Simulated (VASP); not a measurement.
# PbSe (Fm-3m) in VASP: further runs, part 2 of 2

VASP 6.6.1. The steps go on from the part before.

## (3) G0W0 quasiparticle levels, PBE

Input file POSCAR:

```
PbSe
1.0
    0.0000000000      3.1089437882      3.1089437882
    3.1089437882      0.0000000000      3.1089437882
    3.1089437882      3.1089437882      0.0000000000
Pb Se
1 1
Direct
    0.0000000000      0.0000000000      0.0000000000
    0.5000000000      0.5000000000      0.5000000000
```

Input file INCAR.step1:

```
SYSTEM = PbSe
ALGO = Normal
EDIFF = 1E-8
ENCUT = 500
GGA = PE
ISMEAR = 0
LASPH = .True.
LCHARG = .False.
LREAL = .False.
LWAVE = .True.
NELM = 100
PREC = Accurate
SIGMA = 0.01
```

Input file INCAR.step2:

```
SYSTEM = PbSe
ALGO = Exact
EDIFF = 1E-8
ENCUT = 500
GGA = PE
ISMEAR = 0
ISTART = 1
LASPH = .True.
LCHARG = .False.
LOPTICS = .True.
LREAL = .False.
LWAVE = .True.
NBANDS = 237
NELM = 1
PREC = Accurate
SIGMA = 0.01
```

Input file INCAR.step3:

```
SYSTEM = PbSe
ALGO = EVGW0
EDIFF = 1E-8
ENCUT = 500
ENCUTGW = 140.0
GGA = PE
ISMEAR = 0
ISTART = 1
LASPH = .True.
LCHARG = .False.
LREAL = .False.
LWAVE = .False.
NBANDS = 237
NBANDSGW = 19
NELMGW = 1
NOMEGA = 96
OMEGAMAX = 20
PREC = Accurate
PRECFOCK = Fast
SIGMA = 0.01
```

Input file KPOINTS:

```
k-points
0
Gamma
  4 4 4
  0 0 0
```

Potentials or basis: VASP PAW PBE potentials, release 64 (Pb_d_GW, Se_GW).

Launch:

```
$ cat potpaw_PBE.64/Pb_d_GW/POTCAR potpaw_PBE.64/Se_GW/POTCAR > POTCAR
$ cp INCAR.step1 INCAR
$ mpirun -np 1 vasp_std > vasp.out
$ cp INCAR.step2 INCAR
$ mpirun -np 1 vasp_std > vasp.out
$ cp INCAR.step3 INCAR
$ mpirun -np 1 vasp_std > vasp.out
```

OUTCAR:

```text
SYSTEM = PbSe
   EDIFF = 1E-8
   ENCUT = 500
   ENCUTGW = 140.0
   GGA = PE
   ISMEAR = 0
   ISTART = 1
   LASPH = .True.
   LREAL = .False.
   NELMGW = 1
   PREC = Accurate
   PRECFOCK = Fast

 ion  position               nearest neighbor table
   1  0.000  0.000  0.000-
   2  0.500  0.500  0.500-

  LATTYP: Found a face centered cubic cell.
 ALAT       =     6.2178875764

  Lattice vectors:

 A1 = (   0.0000000000,   3.1089437882,   3.1089437882)
 A2 = (   3.1089437882,   0.0000000000,   3.1089437882)
 A3 = (   3.1089437882,   3.1089437882,   0.0000000000)

Analysis of symmetry for initial positions (statically):
=====================================================================
 Subroutine PRICEL returns:
 Original cell was already a primitive cell.

 Routine SETGRP: Setting up the symmetry group for a
 face centered cubic supercell.

 Subroutine GETGRP returns: Found 48 space group operations
 (whereof 48 operations were pure point group operations)
 out of a pool of 48 trial point group operations.

The static configuration has the point symmetry O_h .

Analysis of symmetry for dynamics (positions and initial velocities):
=====================================================================
 Subroutine PRICEL returns:
 Original cell was already a primitive cell.

 Routine SETGRP: Setting up the symmetry group for a
 face centered cubic supercell.

 Subroutine GETGRP returns: Found 48 space group operations
 (whereof 48 operations were pure point group operations)
 out of a pool of 48 trial point group operations.

The dynamic configuration has the point symmetry O_h .

[... 69 lines left out ...]
   NGX,Y,Z   is equivalent  to a cutoff of  12.10, 12.10, 12.10 a.u.
   NGXF,Y,Z  is equivalent  to a cutoff of  24.20, 24.20, 24.20 a.u.
 SYSTEM =  PbSe
   PREC   = accura    normal or accurate (medium, high low for compatibility)
   ISTART =      1    job   : 0-new  1-cont  2-samecut
   ICHARG =      0    charge: 1-file 2-atom 10-const
   ISPIN  =      1    spin polarized calculation?
   LNONCOLLINEAR =      F non collinear calculations
   LSORBIT =      F    spin-orbit coupling
   LASPH  =      T    aspherical Exc in radial PAW
   ENCUT  =  500.0 eV  36.75 Ry    6.06 a.u.   8.02  8.02  8.02*2*pi/ulx,y,z
   NELM   =     60;   NELMIN=  2; NELMDL=  0     # of ELM steps
   EDIFF  = 0.1E-07   stopping-criterion for ELM
   LREAL  =      F    real-space projection
   EDIFFG = 0.1E-06   stopping-criterion for IOM
   NSW    =      0    number of steps for IOM
   IBRION =     -1    ionic relax: 0-MD 1-quasi-New 2-CG
   NFREE  =      0    steps in history (QN), initial steepest desc. (CG)
   ISIF   =      0    stress and relaxation
   ISYM   =      3    0-nonsym 1-usesym 2-fastsym
   POTIM  = 0.5000    time-step for ionic-motion
   TEBEG  =    0.0;   TEEND  =   0.0 temperature during run
   PSTRESS=    0.0 pullay stress
   NELECT =      22.0000    total number of electrons
   NUPDOWN=      -1.0000    fix difference up-down
   EMIN   =  10.00;   EMAX   =-10.00  energy-range for DOS
   EFERMI =   0.00;   METHOD = LEGACY
   ISMEAR =     0;   SIGMA  =   0.01  broadening in eV -4-tet -1-fermi 0-gaus
   EFERMI_NEDOS =   21; number of points for ismear=-14 and -15
   IALGO  =     38    algorithm
   IMIX   =      4    mixing-type and parameters
     AMIX     =   0.40;   BMIX     =  1.00
     AMIX_MAG =   1.60;   BMIX_MAG =  1.00
  volume/ion in A,a.u.               =      30.05       202.78
  Fermi-wavevector in a.u.,A,eV,Ry     =   1.171097  2.213052 18.659956  1.371468
  Thomas-Fermi vector in A             =   2.307546
   LORBIT       =      0    0 simple, 1 ext, 2 COOP (PROOUT), +10 PAW based schemes
   GGA     = PE    functional components
   LHFCALC =     T    Hartree Fock is set to
   PRECFOCK=fast      Normal, Fast or Accurate (Low or Medium for compatibility)
   ENCUT4O =  -1.0   cutoff for four orbital integrals eV
   NKREDX  =     1    reduce k-point grid by
   NKREDY  =     1    reduce k-point grid by
   NKREDZ  =     1    reduce k-point grid by
   AEXX    =    1.0000 exact exchange contribution
   HFSCREEN=    0.0000 screening length (either q_TF or 0.3 A-1)
   HFSCREENC=   0.0000 screening length for correlation (either q_TF or 0.3 A-1)
   ENCUTFOCK=  -1.0 apply spherical cutoff to Coloumb kernel
   IVDW    =     0    specifies the selected vdW correction
   LEPSILON=     F    determine dielectric tensor
   LRPA    =     F    only Hartree local field effects (RPA)
   LRPAFORCE           =     F    calculate RPA forces
   ENCUTGW             = 140.0    cutoff for response function in eV
   ENCUTGWSOFT         = 112.0    soft cutoff for Coulomb kernel in GW response function in eV
   ENCUTLF             =  -1.0    cutoff for local field effects
   NELMGW              =     1    number of iterations in solving QP/BSE equation
   NELMHF              =     1    number of iterations in the inner HF iteration
   NKREDLFX            =     1    NKREDLFY  =   1   NKREDLFZ  =   1
 non-spin polarized calculation
 Gauss-broadening in eV      SIGMA  =   0.01
  energy-cutoff  :      500.00
  volume of cell :       60.10
 maximum number of plane-waves:      1540
  NGX = 18; NGY = 18; NGZ = 18
   NGX = 17   NGY = 17   NGZ = 17
 maximum number of plane-waves:       229
 NGX is ok and might be reduce to    18

 QP shifts <psi_nk| G(iteration)W_0 |psi_nk>: iteration 1
 for sc-GW calculations column KS-energies equals QP-energies in previous step
 and V_xc(KS)=  KS-energies - (<T + V_ion + V_H > + <T+V_H+V_ion>^1  + <V_x>^1)

 k-point   1 :       0.0000    0.0000    0.0000
  band No.  KS-energies  QP-energies   sigma(KS)   V_xc(KS)     V^pw_x(r,r')   Z            occupation Imag(sigma)

      1    -136.7063    -159.1163     -27.9403       5.4479     -36.1623       0.6712       2.0000       0.5630
      2     -14.0068     -20.9057     -20.0756      -9.8435     -25.2360       0.6742       2.0000       0.2298
      3     -14.0068     -20.9057     -20.0756      -9.8435     -25.2360       0.6742       2.0000       0.2298
      4     -14.0068     -20.9057     -20.0756      -9.8435     -25.2360       0.6742       2.0000       0.2298
      5     -14.0008     -20.9086     -20.1018      -9.8757     -25.3203       0.6755       2.0000       0.2496
      6     -14.0008     -20.9086     -20.1018      -9.8757     -25.3203       0.6755       2.0000       0.2496
[... 159 lines left out ...]
      5     -13.9963     -20.9069     -20.0888      -9.8456     -25.2483       0.6747       2.0000       0.2302
      6     -13.9695     -20.9571     -20.1350      -9.8550     -25.2876       0.6797       2.0000       0.2307
[... 11 lines left out ...]
     18      15.1394      14.8061     -10.0923      -9.6838      -4.2846       0.8158       0.0000      -0.6781
     19      15.3424      15.1729      -9.3978      -9.1685      -3.4687       0.7394       0.0000      -0.5601
```

Wall time 5.6 min (1 thread of Intel Xeon 6975P-C (Granite Rapids), shared host); peak memory 0.74 GiB.

Results:

```yaml
Quasiparticle_gap: 0.77 eV
Least_direct_quasiparticle_gap: 0.77 eV
Band_gap_of_the_starting_levels_on_the_mesh: 0.43 eV
Least_direct_gap_of_the_starting_levels_on_the_mesh: 0.43 eV
```

Caveat: the k points lie up to 0.44 Å⁻¹ apart; bands, screening cutoff and mesh are small and nothing is extrapolated, so the quasiparticle values aren't converged; spin-orbit coupling is left out, which moves the levels of the heavy elements.
